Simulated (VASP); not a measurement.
# LaNbF2 (P6/mmm) in VASP: single point with PBE

Aim: the single point of LaNbF2 with PBE.

Everything below comes from runs of VASP 6.6.1. Logs are shortened: lines on timing, memory, paths and dates and some standing lists are left out, and cuts for length are marked.

## (1) The cell of the first run

The structure is hexagonal, space group P6/mmm (No. 191). The conventional cell has a = 3.973 Å, b = 3.973 Å, c = 5.608 Å, α = 90.00°, β = 90.00°, γ = 120.00°. Within 3.7 Å of La (site symmetry 6/mmm) lie 2 Nb at 2.80 Å and 12 F at 3.62 Å. Within 3.0 Å of Nb (site symmetry 6/mmm) lie 6 F at 2.29 Å and 2 La at 2.80 Å. Within 3.0 Å of F (site symmetry -6m2) lie 3 Nb at 2.29 Å and 3 F at 2.29 Å.

The cell was generated, and may not be a known phase.

## (2) Single point, PBE

INCAR reads:

```
PREC = Accurate
ENCUT = 600
EDIFF = 1E-6
ISMEAR = 0
SIGMA = 0.2
LREAL = F
LASPH = T
NELM = 200
ALGO = Normal
ISIF = 2
LWAVE = F
LCHARG = F
GGA = PE
NBANDS = 27
GGA_COMPAT = F
LMAXMIX = 6
```

KPOINTS reads:

```
regular mesh
0
Gamma
  6 6 4
```

POSCAR reads:

```
LaNbF2
1.0
    3.9730143612      0.0000000000      0.0000000000
   -1.9865071806      3.4407313664      0.0000000000
    0.0000000000      0.0000000000      5.6078401544
La Nb F
1 1 2
Direct
    0.0000000000      0.0000000000      0.5000000000
    0.0000000000      0.0000000000      0.0000000000
    0.3333333333      0.6666666667      0.0000000000
    0.6666666667      0.3333333333      0.0000000000
```

Potentials or basis: VASP PAW PBE potentials, release 64 (La, Nb_sv, F).

Started as:

```bash
cat potpaw_PBE.64/La/POTCAR potpaw_PBE.64/Nb_sv/POTCAR potpaw_PBE.64/F/POTCAR > POTCAR
mpirun -np 1 vasp_std > vasp.out
```

OUTCAR:

```text
PREC = Accurate
   ENCUT = 600
   EDIFF = 1E-6
   ISMEAR = 0
   LREAL = F
   LASPH = T
   NELM = 200
   ISIF = 2
   GGA = PE

 ion  position               nearest neighbor table
   1  0.000  0.000  0.500-   2 2.80   2 2.80
   2  0.000  0.000  0.000-   3 2.29   4 2.29   4 2.29   3 2.29   4 2.29   3 2.29   1 2.80   1 2.80

   3  0.333  0.667  0.000-   2 2.29   2 2.29   2 2.29
   4  0.667  0.333  0.000-   2 2.29   2 2.29   2 2.29

  LATTYP: Found a hexagonal cell.
 ALAT       =     3.9730143612
 C/A-ratio  =     1.4114824777

  Lattice vectors:

 A1 = (   3.9730143612,   0.0000000000,   0.0000000000)
 A2 = (  -1.9865071806,   3.4407313664,   0.0000000000)
 A3 = (   0.0000000000,   0.0000000000,   5.6078401544)

Analysis of symmetry for initial positions (statically):
=====================================================================
 Subroutine PRICEL returns:
 Original cell was already a primitive cell.

 Routine SETGRP: Setting up the symmetry group for a
 hexagonal supercell.

 Subroutine GETGRP returns: Found 24 space group operations
 (whereof 24 operations were pure point group operations)
 out of a pool of 24 trial point group operations.

The static configuration has the point symmetry D_6h.

Analysis of symmetry for dynamics (positions and initial velocities):
=====================================================================
 Subroutine PRICEL returns:
 Original cell was already a primitive cell.

 Routine SETGRP: Setting up the symmetry group for a
 hexagonal supercell.

 Subroutine GETGRP returns: Found 24 space group operations
 (whereof 24 operations were pure point group operations)
 out of a pool of 24 trial point group operations.

The dynamic configuration has the point symmetry D_6h.

 Subroutine INISYM returns: Found 24 space group operations
 (whereof 24 operations are pure point group operations),
 and found     1 'primitive' translations

----------------------------------------------------------------------------------------

                                     Primitive cell

  volume of cell :      76.6596

  direct lattice vectors                    reciprocal lattice vectors
     3.973014361  0.000000000  0.000000000     0.251698058  0.145317942  0.000000000
    -1.986507181  3.440731366  0.000000000     0.000000000  0.290635883  0.000000000
     0.000000000  0.000000000  5.607840154     0.000000000  0.000000000  0.178321773

  length of vectors
     3.973014361  3.973014361  5.607840154     0.290635883  0.290635883  0.178321773

  position of ions in fractional coordinates (direct lattice)
     0.000000000  0.000000000  0.500000000
     0.000000000  0.000000000  0.000000000
     0.333333333  0.666666667  0.000000000
     0.666666667  0.333333333  0.000000000

  ion indices of the primitive-cell ions
   primitive index   ion index
                 1           1
                 2           2
                 3           3
                 4           4

----------------------------------------------------------------------------------------

 KPOINTS: regular mesh

Automatic generation of k-mesh.
 Grid dimensions read from file:
 generate k-points for:    6    6    4

 Generating k-lattice:

  Cartesian coordinates                     Fractional coordinates (reciprocal lattice)
     0.041949676  0.024219657  0.000000000     0.166666667  0.000000000  0.000000000
     0.000000000  0.048439314  0.000000000     0.000000000  0.166666667  0.000000000
     0.000000000  0.000000000  0.044580443     0.000000000  0.000000000  0.250000000

  Length of vectors
     0.048439314  0.048439314  0.044580443

  Shift w.r.t. Gamma in fractional coordinates (k-lattice)
     0.000000000  0.000000000  0.000000000

 Subroutine IBZKPT returns following result:
 ===========================================

 Found     21 irreducible k-points:

 Following reciprocal coordinates:
            Coordinates               Weight
  0.000000  0.000000  0.000000      1.000000
  0.166667  0.000000  0.000000      6.000000
  0.333333  0.000000  0.000000      6.000000
  0.500000  0.000000  0.000000      3.000000
  0.166667  0.166667  0.000000      6.000000
  0.333333  0.166667  0.000000     12.000000
[... 13 lines left out ...]
  0.333333  0.166667  0.500000     12.000000
  0.333333  0.333333  0.500000      2.000000
   k-points           NKPTS =     21   k-points in BZ     NKDIM =     21   number of bands    NBANDS=     27
   number of dos      NEDOS =    301   number of ions     NIONS =      4
   total plane-waves  NPLWV =  49152
   dimension x,y,z NGX =    32 NGY =   32 NGZ =   48
   dimension x,y,z NGXF=    64 NGYF=   64 NGZF=   96
   ions per type =               1   1   2
   NGX,Y,Z   is equivalent  to a cutoff of  13.39, 13.39, 14.23 a.u.
   NGXF,Y,Z  is equivalent  to a cutoff of  26.78, 26.78, 28.46 a.u.
 SYSTEM =  unknown system
   PREC   = accura    normal or accurate (medium, high low for compatibility)
   ISTART =      0    job   : 0-new  1-cont  2-samecut
   ICHARG =      2    charge: 1-file 2-atom 10-const
   ISPIN  =      1    spin polarized calculation?
   LNONCOLLINEAR =      F non collinear calculations
   LSORBIT =      F    spin-orbit coupling
   LASPH  =      T    aspherical Exc in radial PAW
   ENCUT  =  600.0 eV  44.10 Ry    6.64 a.u.   7.94  7.94 11.20*2*pi/ulx,y,z
   NELM   =    200;   NELMIN=  2; NELMDL= -5     # of ELM steps
   EDIFF  = 0.1E-05   stopping-criterion for ELM
   LREAL  =      F    real-space projection
   EDIFFG = 0.1E-04   stopping-criterion for IOM
   NSW    =      0    number of steps for IOM
   IBRION =     -1    ionic relax: 0-MD 1-quasi-New 2-CG
   NFREE  =      0    steps in history (QN), initial steepest desc. (CG)
   ISIF   =      2    stress and relaxation
   ISYM   =      2    0-nonsym 1-usesym 2-fastsym
   POTIM  = 0.5000    time-step for ionic-motion
   TEBEG  =    0.0;   TEEND  =   0.0 temperature during run
   PSTRESS=    0.0 pullay stress
   NELECT =      38.0000    total number of electrons
   NUPDOWN=      -1.0000    fix difference up-down
   EMIN   =  10.00;   EMAX   =-10.00  energy-range for DOS
   EFERMI =   0.00;   METHOD = LEGACY
   ISMEAR =     0;   SIGMA  =   0.20  broadening in eV -4-tet -1-fermi 0-gaus
   EFERMI_NEDOS =   21; number of points for ismear=-14 and -15
   IALGO  =     38    algorithm
   IMIX   =      4    mixing-type and parameters
     AMIX     =   0.40;   BMIX     =  1.00
     AMIX_MAG =   1.60;   BMIX_MAG =  1.00
  volume/ion in A,a.u.               =      19.16       129.33
  Fermi-wavevector in a.u.,A,eV,Ry     =   1.295629  2.448383 22.839466  1.678653
  Thomas-Fermi vector in A             =   2.427136
   LORBIT       =      0    0 simple, 1 ext, 2 COOP (PROOUT), +10 PAW based schemes
   GGA     = PE    functional components
   LHFCALC =     F    Hartree Fock is set to
   AEXX    =    0.0000 exact exchange contribution
   IVDW    =     0    specifies the selected vdW correction
   LEPSILON=     F    determine dielectric tensor
   LRPA    =     F    only Hartree local field effects (RPA)
 non-spin polarized calculation
 Gauss-broadening in eV      SIGMA  =   0.20
  energy-cutoff  :      600.00
  volume of cell :       76.66
 maximum number of plane-waves:      2580
 NGX is ok and might be reduce to    32
   NGX = 15   NGY = 15   NGZ = 23

 number of electron      38.0000001 magnetization

 Free energy of the ion-electron system (eV)
  ---------------------------------------------------
  ext. energy  EPLUGINS =         0.00000000
  ---------------------------------------------------
  free energy    TOTEN  =       -23.28402714 eV

  energy without entropy =      -23.20523784  energy(sigma->0) =      -23.24463249

 E-fermi :   7.3673     XC(G=0): -10.0964

 val. band max:        7.3044456775   @ k =   0.3333   0.0000   0.5000
 cond. band min:       7.3751417021   @ k =   0.3333   0.1667   0.5000
 fundamental gap:      0.0706960245
 Fermi energy:         7.3672799448

 k-point     1 :       0.0000    0.0000    0.0000
  band No.  band energies     occupation
      1     -48.1459      2.00000
      2     -25.1471      2.00000
      3     -24.4604      2.00000
      4     -24.4604      2.00000
      5     -23.8028      2.00000
      6     -18.4190      2.00000
[... 19 lines left out ...]
     26       9.7898      0.00000
     27       9.8374      0.00000

 k-point     2 :       0.1667    0.0000    0.0000
  band No.  band energies     occupation
      1     -48.1446      2.00000
      2     -25.1305      2.00000
      3     -24.5195      2.00000
      4     -24.4661      2.00000
      5     -23.8006      2.00000
      6     -18.2460      2.00000
[... 19 lines left out ...]
     26       9.7481      0.00000
     27       9.7857      0.00000

 k-point     3 :       0.3333    0.0000    0.0000
  band No.  band energies     occupation
      1     -48.1420      2.00000
      2     -25.0970      2.00000
      3     -24.6313      2.00000
      4     -24.4774      2.00000
      5     -23.7964      2.00000
      6     -17.8702      2.00000
[... 19 lines left out ...]
     26       9.8530      0.00000
     27       9.8747      0.00000

 k-point     4 :       0.5000    0.0000    0.0000
  band No.  band energies     occupation
      1     -48.1406      2.00000
      2     -25.0800      2.00000
      3     -24.6844      2.00000
      4     -24.4830      2.00000
      5     -23.7942      2.00000
      6     -17.5570      2.00000
[... 19 lines left out ...]
     26       9.8180      0.00000
     27       9.8944      0.00000

 k-point     5 :       0.1667    0.1667    0.0000
  band No.  band energies     occupation
      1     -48.1426      2.00000
      2     -25.1054      2.00000
      3     -24.5919      2.00000
      4     -24.4873      2.00000
      5     -23.7974      2.00000
      6     -17.9750      2.00000
[... 19 lines left out ...]
     26       9.7255      0.00000
     27       9.8668      0.00000

 k-point     6 :       0.3333    0.1667    0.0000
  band No.  band energies     occupation
      1     -48.1406      2.00000
      2     -25.0800      2.00000
      3     -24.6515      2.00000
      4     -24.5177      2.00000
      5     -23.7942      2.00000
      6     -17.6505      2.00000
[... 354 lines left out ...]
      1     -48.1406      2.00000
      2     -25.2469      2.00000
      3     -24.6840      2.00000
      4     -24.4827      2.00000
      5     -23.5638      2.00000
      6     -17.5565      2.00000
[... 19 lines left out ...]
     26       9.8437      0.00000
     27      10.0319      0.00000

 k-point    19 :       0.1667    0.1667    0.5000
  band No.  band energies     occupation
      1     -48.1426      2.00000
      2     -25.2704      2.00000
      3     -24.5916      2.00000
      4     -24.4870      2.00000
      5     -23.5685      2.00000
      6     -17.9760      2.00000
[... 19 lines left out ...]
     26       9.7954      0.00000
     27       9.9313      0.00000

 k-point    20 :       0.3333    0.1667    0.5000
  band No.  band energies     occupation
      1     -48.1406      2.00000
      2     -25.2470      2.00000
      3     -24.6512      2.00000
      4     -24.5174      2.00000
      5     -23.5638      2.00000
      6     -17.6505      2.00000
[... 19 lines left out ...]
     26       9.5754      0.00000
     27       9.8787      0.00000

 k-point    21 :       0.3333    0.3333    0.5000
  band No.  band energies     occupation
      1     -48.1400      2.00000
      2     -25.2392      2.00000
      3     -24.5997      2.00000
      4     -24.5997      2.00000
      5     -23.5623      2.00000
      6     -17.5054      2.00000
[... 19 lines left out ...]
     26       9.3716      0.00000
     27       9.8313      0.00000

------------------------ aborting loop because EDIFF is reached ----------------------------------------

  FORCE on cell =-STRESS in cart. coord.  units (eV):
  Direction    XX          YY          ZZ          XY          YZ          ZX
  --------------------------------------------------------------------------------------
  -------------------------------------------------------------------------------------
  Total       -0.0453842     -0.0453842      0.1823889      0.0000000      0.0000000      0.0000000
  in kB       -0.9485254     -0.9485254      3.8119086      0.0000000      0.0000000      0.0000000
  external PRESSURE =       0.6382859 kB  Pullay stress =       0.0000000 kB

 VOLUME and BASIS-vectors are now :
 -----------------------------------------------------------------------------
  energy-cutoff  :      600.00
  volume of cell :       76.66
      direct lattice vectors                 reciprocal lattice vectors
     3.973014361  0.000000000  0.000000000     0.251698058  0.145317942  0.000000000
    -1.986507181  3.440731366  0.000000000     0.000000000  0.290635883  0.000000000
     0.000000000  0.000000000  5.607840154     0.000000000  0.000000000  0.178321773

 POSITION                                       TOTAL-FORCE (eV/Angst)
 -----------------------------------------------------------------------------------
      0.00000      0.00000      2.80392        -0.000000      0.000000      0.000000
      0.00000      0.00000      0.00000        -0.000000      0.000000      0.000000
     -0.00000      2.29382      0.00000         0.000000     -0.000000      0.000000
      1.98651      1.14691      0.00000        -0.000000      0.000000      0.000000
 -----------------------------------------------------------------------------------
    total drift:                               -0.000000      0.000000     -0.000000

  FREE ENERGIE OF THE ION-ELECTRON SYSTEM (eV)
  ---------------------------------------------------
  free  energy   TOTEN  =       -23.2840271448 eV

  energy  without entropy=      -23.2052378412  energy(sigma->0) =      -23.24463249
```

It took 72 s on 1 thread of Intel Xeon 8481C, shared host; peak memory 0.26 GiB.

Results:

| Property | Result |
| --- | --- |
| Free energy | -23.2840 eV |
| Pressure | 0.1 GPa |
| Band gap on the k mesh | zero (bands 19 and 20 overlap by 1.16 eV) |

Stress tensor (GPa, compression positive):
```
-0.09  0.00  0.00
 0.00 -0.09  0.00
 0.00  0.00  0.38
```

Levels at points of the mesh, in eV from the Fermi level:
```csv
k point,band 15,band 16,band 17,band 18,band 19,band 20,band 21,band 22,band 23,band 24
"(0.00, 0.00, 0.00)",-5.34,-5.34,-2.12,-1.55,-0.49,-0.49,1.76,1.76,1.88,2.27
"(0.50, 0.00, 0.00)",-5.91,-5.85,-1.60,-0.90,-0.70,-0.56,1.25,2.16,2.18,2.24
"(0.00, 0.00, 0.50)",-5.35,-5.35,-1.16,0.13,0.13,0.86,1.72,1.72,1.91,1.94
"(0.50, 0.00, 0.50)",-5.92,-5.85,-0.36,-0.12,0.29,0.51,0.83,1.04,2.17,2.26
```

Caveat: spin-orbit coupling is left out, which moves the levels of the heavy elements.

The gap in the log of VASP goes by the Fermi energy; the results here count the filled bands.